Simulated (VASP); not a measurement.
Wanted: the native input for a VASP 6.6.1 run.

```
Task                   : single point
Functional             : PBE
Potentials or basis    : VASP PAW PBE potentials, release 64 (Tl_d, Te, Al)
Cutoff                 : 520 eV
k mesh                 : 6 × 6 × 6
Occupations            : fermi-dirac, width 0.02 eV
Spin                   : no spin polarisation
Dipole correction      : no
Further INCAR settings : ALGO = Normal; EDIFF = 1e-06; NBANDS = 38
```

The structure of AlTlTe2 lies in POSCAR:

```
AlTlTe2
1.0
   -3.1566884303      3.1566884303      6.0539643794
    3.1566884303     -3.1566884303      6.0539643794
    3.1566884303      3.1566884303     -6.0539643794
Tl Te Al
2 4 2
Direct
    0.7500000000      0.2500000000      0.5000000000
    0.0000000000      0.0000000000      0.0000000000
    0.4743739958     -0.0256260042      0.5000000000
    0.7243739958      0.7243739958      0.0000000000
    0.0256260042      0.5256260042      0.5000000000
    0.2756260042      0.2756260042      0.0000000000
    0.2500000000      0.7500000000      0.5000000000
    0.5000000000      0.5000000000      0.0000000000
```

One way to write it, as run:

INCAR

```
ALGO = Normal
EDIFF = 1E-6
ENCUT = 520
GGA = PE
ISIF = 2
ISMEAR = -1
LASPH = T
LCHARG = F
LREAL = F
LWAVE = F
NBANDS = 38
NELM = 60
PREC = Accurate
SIGMA = 0.02
```

KPOINTS

```
k-points
0
Gamma
  6 6 6
```

Potentials or basis: VASP PAW PBE potentials, release 64 (Tl_d, Te, Al).

Run with:

```console
$ cat potpaw_PBE.64/Tl_d/POTCAR potpaw_PBE.64/Te/POTCAR potpaw_PBE.64/Al/POTCAR > POTCAR
$ mpirun -np 1 vasp_std > vasp.out
```

Results of the run:

```json
{
 "Pressure": "0.0 GPa",
 "Largest force": "0.005 eV/Å",
 "Band gap on the k mesh": "zero (bands 28 and 29 overlap by 0.88 eV)"
}
```

Caveat: spin-orbit coupling is left out, which moves the levels of the heavy elements.

Run time: 3.3 min on 1 thread of Intel(R) Xeon(R) 6975P-C (Granite Rapids), on a shared host, peak memory 0.57 GiB.
